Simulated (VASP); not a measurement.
# YAuBr (P1) in VASP: notebook

YAuBr is run at these levels: PBE; tasks: single point.

All numbers are computed with VASP 6.6.1; they aren't measurements. Logs are shortened: lines on timing, memory, paths and dates and some standing lists are left out, and cuts for length are marked.

### Step 1. The cell of the first run

The typed cell holds 6 atoms: a = 4.623 Å, b = 4.820 Å, c = 7.373 Å, α = 91.84°, β = 89.77°, γ = 59.65°.

### Step 2. Single point, PBE

Input file INCAR:

```
SYSTEM = YAuBr
PREC = Accurate
ENCUT = 520
EDIFF = 1E-6
ISMEAR = -1
SIGMA = 0.05
LREAL = .FALSE.
LASPH = .TRUE.
NELM = 100
ALGO = Normal
ISIF = 2
LWAVE = .FALSE.
LCHARG = .FALSE.
GGA = PE
NBANDS = 38
```

Input file KPOINTS:

```
regular mesh
0
G
  4 4 2
  0 0 0
```

Input file POSCAR:

```
YAuBr
1.0
    2.2503660000      4.0381350000      0.0101210000
   -2.4473590000      4.1518690000     -0.0756830000
    0.1364700000     -0.0602030000      7.3714280000
Br Y Au
2 2 2
Direct
    0.6889821456      0.6430370706      0.4746872365
    0.3300504971      0.3272791235      0.9863713008
   -0.0137473580      1.0186954961      0.2399807837
    0.9829334847      0.0048410334      0.7479933487
    0.6613806837      0.6682074896      0.0735253893
    0.3715464418      0.3224987195      0.5651400582
```

Potentials or basis: VASP PAW PBE potentials, release 64 (Br, Y_sv, Au).

Launch:

```bash
> cat potpaw_PBE.64/Br/POTCAR potpaw_PBE.64/Y_sv/POTCAR potpaw_PBE.64/Au/POTCAR > POTCAR
> mpirun -np 1 vasp_std > vasp.out
```

OUTCAR:

```text
SYSTEM = YAuBr
   PREC = Accurate
   ENCUT = 520
   EDIFF = 1E-6
   ISMEAR = -1
   LREAL = .FALSE.
   LASPH = .TRUE.
   NELM = 100
   ISIF = 2
   GGA = PE

 ion  position               nearest neighbor table
   1  0.689  0.643  0.475-   6 2.71   6 2.82   6 2.88   5 2.96   3 3.07   3 3.30   3 3.34   4 3.34
                             4 3.40   4 3.42
   2  0.330  0.327  0.986-   5 2.73   5 2.82   5 2.84   4 3.11   6 3.11   4 3.23   3 3.25   3 3.28
                             3 3.37   4 3.38
   3  0.986  0.019  0.240-   5 2.93   5 3.01   5 3.01   1 3.07   2 3.25   2 3.28   1 3.30   1 3.34
                             2 3.37   6 3.39   4 3.63   6 3.68   4 3.75   6 3.83
   4  0.983  0.005  0.748-   6 2.82   6 3.10   2 3.11   6 3.21   2 3.23   1 3.34   2 3.38   1 3.40
                             1 3.42   5 3.59   3 3.63   5 3.64   5 3.66   3 3.75
   5  0.661  0.668  0.074-   2 2.73   2 2.82   2 2.84   3 2.93   1 2.96   3 3.01   3 3.01   4 3.59
                             4 3.64   4 3.66
   6  0.372  0.322  0.565-   1 2.71   4 2.82   1 2.82   1 2.88   4 3.10   2 3.11   4 3.21   3 3.39
                             3 3.68   3 3.83

  LATTYP: Found a triclinic cell.
 ALAT       =     4.6998848842
 B/A-ratio  =     0.9836101579
 C/A-ratio  =     1.5687484116
 COS(alpha) =     0.0040665934
 COS(beta)  =     0.0369515564
 COS(gamma) =     0.4654692211

  Lattice vectors:

 A1 = (   4.6977250000,  -0.1137340000,   0.0858040000)
 A2 = (   2.2503660000,   4.0381350000,   0.0101210000)
 A3 = (   0.1364700000,  -0.0602030000,   7.3714280000)

Analysis of symmetry for initial positions (statically):
=====================================================================
 Subroutine PRICEL returns:
 Original cell was already a primitive cell.

 Routine SETGRP: Setting up the symmetry group for a
 triclinic supercell.

 Subroutine GETGRP returns: Found  1 space group operations
 (whereof  1 operations were pure point group operations)
 out of a pool of  2 trial point group operations.

The static configuration has the point symmetry C_1 .

Analysis of symmetry for dynamics (positions and initial velocities):
=====================================================================
 Subroutine PRICEL returns:
 Original cell was already a primitive cell.

 Routine SETGRP: Setting up the symmetry group for a
 triclinic supercell.

 Subroutine GETGRP returns: Found  1 space group operations
[... 100 lines left out ...]
   ISPIN  =      1    spin polarized calculation?
   LNONCOLLINEAR =      F non collinear calculations
   LSORBIT =      F    spin-orbit coupling
   LASPH  =      T    aspherical Exc in radial PAW
   ENCUT  =  520.0 eV  38.22 Ry    6.18 a.u.   8.60  8.96 13.71*2*pi/ulx,y,z
   NELM   =    100;   NELMIN=  2; NELMDL= -5     # of ELM steps
   EDIFF  = 0.1E-05   stopping-criterion for ELM
   LREAL  =      F    real-space projection
   EDIFFG = 0.1E-04   stopping-criterion for IOM
   NSW    =      0    number of steps for IOM
   IBRION =     -1    ionic relax: 0-MD 1-quasi-New 2-CG
   NFREE  =      0    steps in history (QN), initial steepest desc. (CG)
   ISIF   =      2    stress and relaxation
   ISYM   =      2    0-nonsym 1-usesym 2-fastsym
   POTIM  = 0.5000    time-step for ionic-motion
   TEBEG  =    0.0;   TEEND  =   0.0 temperature during run
   PSTRESS=    0.0 pullay stress
   NELECT =      58.0000    total number of electrons
   NUPDOWN=      -1.0000    fix difference up-down
   EMIN   =  10.00;   EMAX   =-10.00  energy-range for DOS
   EFERMI =   0.00;   METHOD = LEGACY
   ISMEAR =    -1;   SIGMA  =   0.05  broadening in eV -4-tet -1-fermi 0-gaus
   EFERMI_NEDOS =   21; number of points for ismear=-14 and -15
   IALGO  =     38    algorithm
   IMIX   =      4    mixing-type and parameters
     AMIX     =   0.40;   BMIX     =  1.00
     AMIX_MAG =   1.60;   BMIX_MAG =  1.00
  volume/ion in A,a.u.               =      23.61       159.34
  Fermi-wavevector in a.u.,A,eV,Ry     =   1.215611  2.297173 20.105483  1.477711
  Thomas-Fermi vector in A             =   2.350993
   LORBIT       =      0    0 simple, 1 ext, 2 COOP (PROOUT), +10 PAW based schemes
   GGA     = PE    functional components
[... 5 lines left out ...]
 non-spin polarized calculation
  energy-cutoff  :      520.00
  volume of cell :      141.67
 maximum number of plane-waves:      3838
 NGX is ok and might be reduce to    36
   NGX = 17   NGY = 17   NGZ = 27

 number of electron      58.0000002 magnetization

 Free energy of the ion-electron system (eV)
  ---------------------------------------------------
  ext. energy  EPLUGINS =         0.00000000
  ---------------------------------------------------
  free energy    TOTEN  =       -24.82875824 eV

  energy without entropy =      -24.80358226  energy(sigma->0) =      -24.81617025

 E-fermi :   6.3048     XC(G=0): -10.4018

 val. band max:        6.2981805075   @ k =   0.0000   0.0000   0.0000
 cond. band min:       6.3127666688   @ k =  -0.0000   0.0000   0.5000
 fundamental gap:      0.0145861612
 Fermi energy:         6.3047524843

 k-point     1 :       0.0000    0.0000    0.0000
  band No.  band energies     occupation
      1     -37.6027      2.00000
      2     -37.5396      2.00000
      3     -17.6466      2.00000
      4     -17.6106      2.00000
      5     -17.5819      2.00000
      6     -17.5525      2.00000
[... 809 lines left out ...]
     37       8.6536      0.00000
     38       8.8713      0.00000

------------------------ aborting loop because EDIFF is reached ----------------------------------------

  FORCE on cell =-STRESS in cart. coord.  units (eV):
  Direction    XX          YY          ZZ          XY          YZ          ZX
  --------------------------------------------------------------------------------------
  -------------------------------------------------------------------------------------
  Total        6.3519030      5.9424536      4.6394853      0.0773695     -0.1887464      0.7122625
  in kB       71.8366951     67.2060374     52.4701490      0.8750089     -2.1346228      8.0553155
  external PRESSURE =      63.8376272 kB  Pullay stress =       0.0000000 kB

 VOLUME and BASIS-vectors are now :
 -----------------------------------------------------------------------------
  energy-cutoff  :      520.00
  volume of cell :      141.67
      direct lattice vectors                 reciprocal lattice vectors
     2.250366000  4.038135000  0.010121000     0.216004360  0.127271893 -0.002959530
    -2.447359000  4.151869000 -0.075683000    -0.210122838  0.117084803  0.004846323
     0.136470000 -0.060203000  7.371428000    -0.002453922  0.001027374  0.135712746

 POSITION                                       TOTAL-FORCE (eV/Angst)
 -----------------------------------------------------------------------------------
      0.04150      5.42343      3.45743        -0.034977      0.458309      0.233215
      0.07637      2.63223      7.24954         0.182930      0.035093      0.131214
      2.20642      4.04580      1.77757        -0.075612     -0.087856      0.139960
      2.30219      3.94429      5.52336         0.571447      0.428809     -0.050833
     -0.13696      5.44063      0.49811        -0.229952     -0.016472     -0.457837
      0.12397      2.80530      4.14524        -0.413836     -0.817882      0.004281
 -----------------------------------------------------------------------------------
    total drift:                               -0.000250     -0.000423     -0.000206

  FREE ENERGIE OF THE ION-ELECTRON SYSTEM (eV)
  ---------------------------------------------------
  free  energy   TOTEN  =       -24.8287582447 eV

  energy  without entropy=      -24.8035822632  energy(sigma->0) =      -24.81617025
```

Run time: 84 s. Hardware: 1 thread of Intel Xeon Platinum 8488C (Sapphire Rapids), shared host; peak memory 0.32 GiB.

What came out:

```yaml
Free_energy: -24.8288 eV
Pressure: 6.4 GPa
Largest_force: 0.917 eV/Å
Band_gap_on_the_k_mesh: zero (bands 29 and 30 overlap by 0.43 eV)
```

Forces in eV/Å, atoms in the order of the input:
```
Br  -0.035  0.458  0.233
Br   0.183  0.035  0.131
Y   -0.076 -0.088  0.140
Y    0.571  0.429 -0.051
Au  -0.230 -0.016 -0.458
Au  -0.414 -0.818  0.004
```

Stress tensor (GPa, compression positive):
```
 7.18  0.09  0.81
 0.09  6.72 -0.21
 0.81 -0.21  5.25
```

Levels at points of the mesh, in eV from the Fermi level:
| k point | band 25 | band 26 | band 27 | band 28 | band 29 | band 30 | band 31 | band 32 | band 33 | band 34 |
| --- | --- | --- | --- | --- | --- | --- | --- | --- | --- | --- |
| (0.00, 0.00, 0.00) | -3.31 | -3.00 | -2.90 | -2.33 | -0.67 | -0.21 | -0.01 | 0.80 | 0.95 | 1.66 |
| (0.50, 0.00, 0.00) | -4.08 | -3.61 | -1.84 | -1.53 | 0.16 | 0.65 | 0.84 | 1.52 | 1.82 | 2.34 |
| (0.00, 0.50, 0.00) | -4.03 | -3.54 | -1.62 | -1.53 | 0.11 | 0.50 | 0.78 | 1.44 | 1.78 | 2.15 |
| (0.50, 0.50, 0.00) | -4.16 | -3.58 | -1.70 | -1.50 | 0.09 | 0.49 | 0.76 | 1.39 | 1.75 | 2.15 |
| (0.00, 0.00, 0.50) | -3.19 | -3.08 | -2.59 | -2.39 | 0.01 | 0.11 | 0.25 | 0.50 | 0.54 | 0.67 |
| (0.50, 0.00, 0.50) | -3.74 | -3.69 | -1.55 | -1.48 | -0.21 | 0.02 | 1.26 | 1.46 | 1.60 | 1.83 |
| (0.00, 0.50, 0.50) | -3.81 | -3.68 | -1.43 | -1.24 | -0.19 | -0.06 | 1.14 | 1.24 | 1.63 | 1.68 |
| (0.50, 0.50, 0.50) | -3.88 | -3.63 | -1.45 | -1.38 | -0.19 | 0.01 | 1.17 | 1.24 | 1.60 | 1.72 |

Caveat: the k points lie up to 0.43 Å⁻¹ apart; spin-orbit coupling is left out, which moves the levels of the heavy elements.

### Step 3. Single point, PBE

Input file INCAR:

```
SYSTEM = YAuBr
PREC     = Accurate       ! precision mode
ENCUT    = 520            ! plane-wave cutoff, eV
EDIFF    = 1E-6           ! SCF threshold, eV
ISMEAR   = -1             ! smearing method
SIGMA    = 0.05           ! smearing width, eV
LREAL    = .FALSE.        ! projectors in reciprocal space
LASPH    = .TRUE.         ! aspherical terms in the spheres
NELM     = 100            ! most SCF steps
ALGO     = Normal         ! electronic algorithm
ISIF     = 2              ! what is computed and relaxed
LWAVE    = .FALSE.        ! write WAVECAR
LCHARG   = .TRUE.         ! write CHGCAR
GGA      = PE             ! functional
LELF     = .TRUE.         ! ELF
LVHAR    = .TRUE.       
NBANDS   = 38             ! bands
```

Input file KPOINTS:

```
Automatic mesh
0
G
  4 4 2
  0 0 0
```

Input file POSCAR:

```
YAuBr
1.0
    2.2503660000      4.0381350000      0.0101210000
   -2.4473590000      4.1518690000     -0.0756830000
    0.1364700000     -0.0602030000      7.3714280000
Br Y Au
2 2 2
Direct
    0.6822490167      0.6478515734      0.4791704278
    0.3213221153      0.3163564018      0.9976648623
   -0.0309537816      1.0394013547      0.2343855622
    0.9881476099     -0.0133927453      0.7470312882
    0.6623740266      0.6593709680      0.0684288425
    0.3822384711      0.3326974621      0.5667961359
```

Potentials or basis: VASP PAW PBE potentials, release 64 (Br, Y_sv, Au).

Launch:

```bash
> cat potpaw_PBE.64/Br/POTCAR potpaw_PBE.64/Y_sv/POTCAR potpaw_PBE.64/Au/POTCAR > POTCAR
> mpirun -np 1 vasp_std > vasp.out
```

It took 86 s on 1 thread of Intel Xeon Platinum 8488C (Sapphire Rapids), shared host; peak memory 0.32 GiB.

It converged, with:

```
Free energy            : -24.7161 eV
Pressure               : 6.9 GPa
Largest force          : 1.532 eV/Å
Band gap on the k mesh : zero (bands 29 and 30 overlap by 0.49 eV)
```

Forces on the atoms (eV/Å):
```
Br  -0.078  0.985 -0.049
Br   0.357  0.232 -0.013
Y    0.310 -0.219  0.229
Y    0.451  0.573  0.021
Au  -0.690 -0.087 -0.342
Au  -0.350 -1.484  0.154
```

Stress tensor (GPa, compression positive):
```
 8.32 -0.59  0.98
-0.59  7.62 -0.74
 0.98 -0.74  4.70
```

Levels at points of the mesh, in eV from the Fermi level:
| k point | band 26 | band 27 | band 28 | band 29 | band 30 | band 31 | band 32 | band 33 |
| --- | --- | --- | --- | --- | --- | --- | --- | --- |
| (0.00, 0.00, 0.00) | -3.03 | -2.81 | -2.31 | -0.62 | -0.17 | -0.01 | 0.88 | 0.99 |
| (0.50, 0.00, 0.00) | -3.61 | -1.87 | -1.45 | 0.19 | 0.70 | 0.81 | 1.51 | 1.86 |
| (0.00, 0.50, 0.00) | -3.53 | -1.63 | -1.35 | 0.22 | 0.57 | 0.82 | 1.60 | 1.81 |
| (0.50, 0.50, 0.00) | -3.60 | -1.74 | -1.44 | 0.15 | 0.41 | 0.72 | 1.36 | 1.79 |
| (0.00, 0.00, 0.50) | -3.05 | -2.64 | -2.30 | -0.02 | 0.12 | 0.23 | 0.53 | 0.60 |
| (0.50, 0.00, 0.50) | -3.63 | -1.58 | -1.45 | -0.20 | 0.04 | 1.20 | 1.50 | 1.59 |
| (0.00, 0.50, 0.50) | -3.57 | -1.39 | -1.18 | -0.17 | -0.11 | 1.03 | 1.33 | 1.76 |
| (0.50, 0.50, 0.50) | -3.55 | -1.48 | -1.34 | -0.20 | 0.05 | 1.07 | 1.25 | 1.62 |

Caveat: the k points lie up to 0.43 Å⁻¹ apart; spin-orbit coupling is left out, which moves the levels of the heavy elements; forces of over 1 eV/Å act on the atoms, so gaps and moduli don't describe the material at rest.

### Step 4. Single point, PBE

Input file INCAR:

```
PREC = Accurate
ENCUT = 520
EDIFF = 1E-7
ISMEAR = -1
SIGMA = 0.05
LREAL = False
LASPH = True
NELM = 100
ALGO = Normal
ISIF = 2
LWAVE = False
LCHARG = False
GGA = PE
NBANDS = 38
```

Input file KPOINTS:

```
Automatic mesh
0
Gamma
  4 4 2
```

Input file POSCAR:

```
YAuBr
1.0
    2.2503660000      4.0381350000      0.0101210000
   -2.4473590000      4.1518690000     -0.0756830000
    0.1364700000     -0.0602030000      7.3714280000
Br Y Au
2 2 2
Direct
    0.6782462919      0.6550342262      0.4832381765
    0.3154154507      0.3052285310      1.0081232959
   -0.0462568726      1.0569680823      0.2297812149
    0.9961848695     -0.0308360072      0.7461908129
    0.6619656313      0.6522856835      0.0632907468
    0.3899463536      0.3413275640      0.5684990815
```

Launch:

```bash
> cat potpaw_PBE.64/Br/POTCAR potpaw_PBE.64/Y_sv/POTCAR potpaw_PBE.64/Au/POTCAR > POTCAR
> mpirun -np 1 vasp_std > vasp.out
```

Run time: 87 s. Hardware: 1 thread of Intel Xeon Platinum 8488C (Sapphire Rapids), shared host; peak memory 0.32 GiB.

It converged, with:

| Quantity | Value |
| --- | --- |
| Free energy | -24.5388 eV |
| Pressure | 7.7 GPa |
| Largest force | 1.968 eV/Å |
| Band gap on the k mesh | zero (bands 29 and 30 overlap by 0.58 eV) |

Forces in eV/Å, atoms in the order of the input:
```
Br  -0.098  1.368 -0.315
Br   0.450  0.429 -0.139
Y    0.670 -0.425  0.424
Y    0.196  0.663  0.129
Au  -1.100 -0.088 -0.360
Au  -0.118 -1.947  0.260
```

Stress tensor (GPa, compression positive):
```
 9.75 -1.27  1.05
-1.27  8.84 -1.19
 1.05 -1.19  4.52
```

Levels at points of the mesh, in eV from the Fermi level:
| k point | band 27 | band 28 | band 29 | band 30 | band 31 | band 32 |
| --- | --- | --- | --- | --- | --- | --- |
| (0.00, 0.00, 0.00) | -2.75 | -2.27 | -0.53 | -0.08 | -0.02 | 0.90 |
| (0.50, 0.00, 0.00) | -1.89 | -1.39 | 0.19 | 0.76 | 0.79 | 1.49 |
| (0.00, 0.50, 0.00) | -1.63 | -1.15 | 0.32 | 0.66 | 0.87 | 1.72 |
| (0.50, 0.50, 0.00) | -1.78 | -1.40 | 0.16 | 0.36 | 0.71 | 1.31 |
| (0.00, 0.00, 0.50) | -2.68 | -2.22 | -0.05 | 0.14 | 0.24 | 0.58 |
| (0.50, 0.00, 0.50) | -1.60 | -1.43 | -0.18 | 0.04 | 1.09 | 1.52 |
| (0.00, 0.50, 0.50) | -1.32 | -1.12 | -0.14 | -0.13 | 0.96 | 1.38 |
| (0.50, 0.50, 0.50) | -1.51 | -1.34 | -0.16 | 0.08 | 0.97 | 1.26 |

Caveat: the k points lie up to 0.43 Å⁻¹ apart, too coarse for converged energies and pressures of a metal; spin-orbit coupling is left out, which moves the levels of the heavy elements; forces of over 1 eV/Å act on the atoms, so gaps and moduli don't describe the material at rest.

### Step 5. Summary

```csv
cell,gap on the mesh (eV),pressure (GPa),largest force (eV/Å)
"as given, atomic positions A",none,6.4,0.92
"as given, atomic positions B",none,6.9,1.53
"as given, atomic positions C",none,7.7,1.97
```

Alike in all rows: task single point; level PBE; potentials or basis VASP PAW PBE potentials, release 64 (Br, Y_sv, Au); no spin polarisation; k mesh 4 × 4 × 2; cutoff (eV) 520; smearing fermi-dirac 0.05 eV.

Caveats: all runs use coarse meshes; spin-orbit coupling is left out, which moves the levels of the heavy elements; forces of over 1 eV/Å act on the atoms, so gaps and moduli don't describe the material at rest (at least some runs).

Total energies depend on the potentials used, so only differences within one code and one set of settings carry meaning.
